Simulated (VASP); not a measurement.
# Tl in VASP: single point with PBE

Aim: the single point of Tl with PBE.

Everything below comes from runs of VASP 6.6.1. Logs are shortened: lines on timing, memory, paths and dates and some standing lists are left out, and cuts for length are marked.

### Step 1. The cell of the first run

The typed cell holds 1 atom: a = 3.529 Å, b = 3.529 Å, c = 3.529 Å, α = 60.00°, β = 60.00°, γ = 60.00°.

This isn't the form of Tl at room conditions, which is hcp.

### Step 2. Single point, PBE

Contents of INCAR:

```
PREC     = Accurate       # precision mode
ENCUT    = 520            # plane-wave cutoff, eV
EDIFF    = 1E-6           # SCF threshold, eV
ISMEAR   = 0              # smearing method
SIGMA    = 0.1            # smearing width, eV
LREAL    = False          # projectors in reciprocal space
LASPH    = True           # aspherical terms in the spheres
NELM     = 100            # most SCF steps
ALGO     = Fast           # electronic algorithm
ISIF     = 2              # what is computed and relaxed
LWAVE    = False          # write WAVECAR
LCHARG   = False          # write CHGCAR
GGA      = PE             # functional
NBANDS   = 12             # bands
```

Contents of KPOINTS:

```
Automatic mesh
0
Gamma
  18 18 18
```

Contents of POSCAR:

```
Tl
1.0
    1.7645711521      1.0187756297      2.8816840533
   -1.7645711521      1.0187756297      2.8816840533
    0.0000000000     -2.0375512594      2.8816840533
Tl
1
Direct
    0.5000000000      0.5000000000      0.5000000000
```

Potentials or basis: VASP PAW PBE potentials, release 64 (Tl_d).

On the command line:

```sh
$ cat potpaw_PBE.64/Tl_d/POTCAR > POTCAR
$ mpirun -np 1 vasp_std > vasp.out
```

OUTCAR:

```text
PREC = Accurate
   ENCUT = 520
   EDIFF = 1E-6
   ISMEAR = 0
   LREAL = False
   LASPH = True
   NELM = 100
   ISIF = 2
   GGA = PE

 ion  position               nearest neighbor table
   1  0.500  0.500  0.500-

  LATTYP: Found a trigonal (rhomboedric) cell.
 ALAT       =     3.5292659460
 COS(alpha) =     0.5000350327

  Lattice vectors:

 A1 = (   1.7645711521,   1.0187756297,   2.8816840533)
 A2 = (  -1.7645711521,   1.0187756297,   2.8816840533)
 A3 = (   0.0000000000,  -2.0375512594,   2.8816840533)

Analysis of symmetry for initial positions (statically):
=====================================================================
 Subroutine PRICEL returns:
 Original cell was already a primitive cell.

 Routine SETGRP: Setting up the symmetry group for a
 trigonal (rhombohedral) supercell.

 Subroutine GETGRP returns: Found 12 space group operations
 (whereof 12 operations were pure point group operations)
 out of a pool of 12 trial point group operations.

The static configuration has the point symmetry D_3d.

Analysis of symmetry for dynamics (positions and initial velocities):
=====================================================================
 Subroutine PRICEL returns:
 Original cell was already a primitive cell.

 Routine SETGRP: Setting up the symmetry group for a
 trigonal (rhombohedral) supercell.

 Subroutine GETGRP returns: Found 12 space group operations
 (whereof 12 operations were pure point group operations)
 out of a pool of 12 trial point group operations.

The dynamic configuration has the point symmetry D_3d.

 Subroutine INISYM returns: Found 12 space group operations
 (whereof 12 operations are pure point group operations),
 and found     1 'primitive' translations

----------------------------------------------------------------------------------------

                                     Primitive cell

  volume of cell :      31.0825

  direct lattice vectors                    reciprocal lattice vectors
     1.764571152  1.018775630  2.881684053     0.283354967  0.163595066  0.115673102
    -1.764571152  1.018775630  2.881684053    -0.283354967  0.163595066  0.115673102
     0.000000000 -2.037551259  2.881684053     0.000000000 -0.327190133  0.115673102

  length of vectors
     3.529265946  3.529265946  3.529265946     0.347035516  0.347035516  0.347035516

  position of ions in fractional coordinates (direct lattice)
     0.500000000  0.500000000  0.500000000

  ion indices of the primitive-cell ions
   primitive index   ion index
                 1           1

----------------------------------------------------------------------------------------

 KPOINTS: Automatic mesh

Automatic generation of k-mesh.
 Grid dimensions read from file:
 generate k-points for:   18   18   18

 Generating k-lattice:

  Cartesian coordinates                     Fractional coordinates (reciprocal lattice)
     0.015741943  0.009088615  0.006426283     0.055555556  0.000000000  0.000000000
    -0.015741943  0.009088615  0.006426283     0.000000000  0.055555556  0.000000000
     0.000000000 -0.018177230  0.006426283     0.000000000  0.000000000  0.055555556

  Length of vectors
     0.019279751  0.019279751  0.019279751

  Shift w.r.t. Gamma in fractional coordinates (k-lattice)
     0.000000000  0.000000000  0.000000000

 Subroutine IBZKPT returns following result:
 ===========================================

 Found    580 irreducible k-points:

 Following reciprocal coordinates:
            Coordinates               Weight
  0.000000  0.000000  0.000000      1.000000
  0.055556  0.000000 -0.000000      6.000000
  0.111111  0.000000 -0.000000      6.000000
  0.166667  0.000000  0.000000      6.000000
  0.222222  0.000000  0.000000      6.000000
  0.277778  0.000000  0.000000      6.000000
[... 16 lines left out ...]
 -0.277778  0.055556 -0.000000     12.000000
 -0.222222  0.055556 -0.000000     12.000000
 [... further k-points ...]
   k-points           NKPTS =    580   k-points in BZ     NKDIM =    580   number of bands    NBANDS=     12
   number of dos      NEDOS =    301   number of ions     NIONS =      1
   total plane-waves  NPLWV =  21952
   dimension x,y,z NGX =    28 NGY =   28 NGZ =   28
   dimension x,y,z NGXF=    56 NGYF=   56 NGZF=   56
   ions per type =               1
   NGX,Y,Z   is equivalent  to a cutoff of  13.19, 13.19, 13.19 a.u.
   NGXF,Y,Z  is equivalent  to a cutoff of  26.38, 26.38, 26.38 a.u.
 SYSTEM =  unknown system
   PREC   = accura    normal or accurate (medium, high low for compatibility)
   ISTART =      0    job   : 0-new  1-cont  2-samecut
   ICHARG =      2    charge: 1-file 2-atom 10-const
   ISPIN  =      1    spin polarized calculation?
   LNONCOLLINEAR =      F non collinear calculations
   LSORBIT =      F    spin-orbit coupling
   LASPH  =      T    aspherical Exc in radial PAW
   ENCUT  =  520.0 eV  38.22 Ry    6.18 a.u.   6.56  6.56  6.56*2*pi/ulx,y,z
   NELM   =    100;   NELMIN=  2; NELMDL= -5     # of ELM steps
   EDIFF  = 0.1E-05   stopping-criterion for ELM
   LREAL  =      F    real-space projection
   EDIFFG = 0.1E-04   stopping-criterion for IOM
   NSW    =      0    number of steps for IOM
   IBRION =     -1    ionic relax: 0-MD 1-quasi-New 2-CG
   NFREE  =      0    steps in history (QN), initial steepest desc. (CG)
   ISIF   =      2    stress and relaxation
   ISYM   =      2    0-nonsym 1-usesym 2-fastsym
   POTIM  = 0.5000    time-step for ionic-motion
   TEBEG  =    0.0;   TEEND  =   0.0 temperature during run
   PSTRESS=    0.0 pullay stress
   NELECT =      13.0000    total number of electrons
   NUPDOWN=      -1.0000    fix difference up-down
   EMIN   =  10.00;   EMAX   =-10.00  energy-range for DOS
   EFERMI =   0.00;   METHOD = LEGACY
   ISMEAR =     0;   SIGMA  =   0.10  broadening in eV -4-tet -1-fermi 0-gaus
   EFERMI_NEDOS =   21; number of points for ismear=-14 and -15
   IALGO  =     68    algorithm
   IMIX   =      4    mixing-type and parameters
     AMIX     =   0.40;   BMIX     =  1.00
     AMIX_MAG =   1.60;   BMIX_MAG =  1.00
  volume/ion in A,a.u.               =      31.08       209.75
  Fermi-wavevector in a.u.,A,eV,Ry     =   1.224290  2.313572 20.393570  1.498885
  Thomas-Fermi vector in A             =   2.359370
   LORBIT       =      0    0 simple, 1 ext, 2 COOP (PROOUT), +10 PAW based schemes
   GGA     = PE    functional components
   LHFCALC =     F    Hartree Fock is set to
   AEXX    =    0.0000 exact exchange contribution
   IVDW    =     0    specifies the selected vdW correction
   LEPSILON=     F    determine dielectric tensor
   LRPA    =     F    only Hartree local field effects (RPA)
 non-spin polarized calculation
 RMM-DIIS sequential band-by-band and
 Gauss-broadening in eV      SIGMA  =   0.10
  energy-cutoff  :      520.00
  volume of cell :       31.08
 maximum number of plane-waves:       869
   NGX = 13   NGY = 13   NGZ = 13

 number of electron      13.0000002 magnetization

 Free energy of the ion-electron system (eV)
  ---------------------------------------------------
  ext. energy  EPLUGINS =         0.00000000
  ---------------------------------------------------
  free energy    TOTEN  =        -2.20842014 eV

  energy without entropy =       -2.20553784  energy(sigma->0) =       -2.20697899

 E-fermi :   5.6809     XC(G=0):  -9.7806

 val. band max:        5.6547793834   @ k =  -0.4444   0.3889   0.1111
 cond. band min:       5.6850282353   @ k =  -0.2222   0.2778   0.2222
 fundamental gap:      0.0302488520
 Fermi energy:         5.6809306508

 k-point     1 :       0.0000    0.0000    0.0000
  band No.  band energies     occupation
      1      -5.7781      2.00000
      2      -5.7780      2.00000
      3      -5.7780      2.00000
      4      -5.5561      2.00000
      5      -5.5561      2.00000
      6      -3.7668      2.00000
      7      15.3104      0.00000
      8      15.3117      0.00000
      9      15.3117      0.00000
     10      16.5570      0.00000
     11      19.0585      0.00000
     12      20.0545      0.00000

 k-point     2 :       0.0556    0.0000   -0.0000
  band No.  band energies     occupation
      1      -5.7796      2.00000
      2      -5.7712      2.00000
      3      -5.7711      2.00000
      4      -5.5571      2.00000
      5      -5.5571      2.00000
      6      -3.7058      2.00000
      7      14.5069      0.00000
      8      15.2374      0.00000
      9      15.2385      0.00000
     10      16.4763      0.00000
     11      19.3721      0.00000
     12      20.1850      0.00000

 k-point     3 :       0.1111    0.0000   -0.0000
  band No.  band energies     occupation
      1      -5.7856      2.00000
      2      -5.7532      2.00000
      3      -5.7531      2.00000
      4      -5.5579      2.00000
      5      -5.5579      2.00000
      6      -3.5206      2.00000
      7      12.8888      0.00000
      8      15.0378      0.00000
      9      15.0388      0.00000
     10      16.3860      0.00000
     11      19.7160      0.00000
     12      20.5474      0.00000
[... 286 lines left out ...]
 k-point    23 :      -0.2778    0.0556   -0.0000
  band No.  band energies     occupation
      1      -5.8486      2.00000
      2      -5.7322      2.00000
      3      -5.7244      2.00000
      4      -5.4980      2.00000
      5      -5.4508      2.00000
      6      -1.9254      2.00000
      7       7.2364      0.00000
      8      12.9230      0.00000
      9      14.4559      0.00000
     10      16.3984      0.00000
     11      17.9479      0.00000
     12      18.9993      0.00000

 k-point    24 :      -0.2222    0.0556   -0.0000
  band No.  band energies     occupation
      1      -5.8242      2.00000
      2      -5.7226      2.00000
      3      -5.7159      2.00000
      4      -5.5445      2.00000
      5      -5.4924      2.00000
      6      -2.5332      2.00000
      7       8.8498      0.00000
      8      13.1667      0.00000
      9      14.8712      0.00000
     10      16.5712      0.00000
     11      18.3114      0.00000
     12      19.3036      0.00000

 [... further k-points ...]

------------------------ aborting loop because EDIFF is reached ----------------------------------------

  FORCE on cell =-STRESS in cart. coord.  units (eV):
  Direction    XX          YY          ZZ          XY          YZ          ZX
  --------------------------------------------------------------------------------------
  -------------------------------------------------------------------------------------
  Total       -0.0063928     -0.0063928     -0.0065691      0.0000000      0.0000000      0.0000000
  in kB       -0.3295210     -0.3295210     -0.3386103      0.0000000      0.0000000      0.0000000
  external PRESSURE =      -0.3325507 kB  Pullay stress =       0.0000000 kB

 VOLUME and BASIS-vectors are now :
 -----------------------------------------------------------------------------
  energy-cutoff  :      520.00
  volume of cell :       31.08
      direct lattice vectors                 reciprocal lattice vectors
     1.764571152  1.018775630  2.881684053     0.283354967  0.163595066  0.115673102
    -1.764571152  1.018775630  2.881684053    -0.283354967  0.163595066  0.115673102
     0.000000000 -2.037551259  2.881684053     0.000000000 -0.327190133  0.115673102

 POSITION                                       TOTAL-FORCE (eV/Angst)
 -----------------------------------------------------------------------------------
      0.00000      0.00000      4.32253         0.000000     -0.000000      0.000000
 -----------------------------------------------------------------------------------
    total drift:                               -0.000000     -0.000000      0.000000

  FREE ENERGIE OF THE ION-ELECTRON SYSTEM (eV)
  ---------------------------------------------------
  free  energy   TOTEN  =        -2.2084201419 eV

  energy  without entropy=       -2.2055378429  energy(sigma->0) =       -2.20697899
```

Run time: 70 s. Hardware: 1 thread of Intel Xeon 6975P-C (Granite Rapids), shared host; peak memory 0.32 GiB.

What came out:

```yaml
Free_energy: -2.2084 eV
Pressure: 0.0 GPa
Band_gap_on_the_k_mesh: zero (an odd number of electrons rules out a gap without spin polarisation)
```

Caveat: spin-orbit coupling is left out, which moves the levels of the heavy elements.

The gap in the log of VASP goes by the Fermi energy; the results here count the filled bands.